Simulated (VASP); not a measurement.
The system is Pr2F.

```xyz
3
Lattice="5.2029 0.0000 0.0000 -2.6014 4.5058 0.0000 0.0000 0.0000 3.3789" Properties=species:S:1:pos:R:3 pbc="T T T"
Pr    0.0000    3.0039    1.6895
Pr    2.6014    1.5019    1.6895
F     0.0000    0.0000    1.6895
```

The cell was generated, and may not be a known phase.

| Property | Result |
| --- | --- |
| Program | VASP 6.6.1 |
| Task | relaxation of cell and atoms |
| Functional | PBE |
| Potentials or basis | VASP PAW PBE potentials, release 64 (Pr_3, F), 4f in core |
| Cutoff | 600 eV |
| k mesh | 12 × 12 × 14 |
| Occupations | gaussian, width 0.1 eV |
| Spin | no spin polarisation |

At the start: pressure -0.6 GPa; volume 26.40 Å³/atom.

Problem. Where does the relaxation end?

Solution. Over 3 steps the energy falls by 2.9 meV/atom and the volume is 25.85 Å³/atom (-2.1 %); space group P6/mmm (No. 191, to 0.1 Å) before and after.

Step by step:
```tsv
step	energy change (eV)	largest force (eV/Å)	pressure (GPa)	volume (Å³)
1	0.0000	0.0000	-0.62	79.21
2	-0.0078	0.0000	-0.20	78.04
3	-0.0086	0.0000	0.00	77.55
```

Final structure:
```
Pr F
1.0
     5.13428    0.00000    0.00000
    -2.56714    4.44641    0.00000
     0.00000    0.00000    3.39689
Pr F
2 1
Direct
  0.33333 0.66667 0.50000
  0.66667 0.33333 0.50000
  0.00000 0.00000 0.50000
```

Caveat: the run has no spin polarisation.

Run time: the PBE cell relaxation behind this (3 atoms in its input) needed 8.1 min of wall time on one MPI rank of AMD EPYC 9R45 (Zen 5). Launch command: `mpirun -np 1 vasp_std > vasp.out`. The host was shared, so the time is rough.
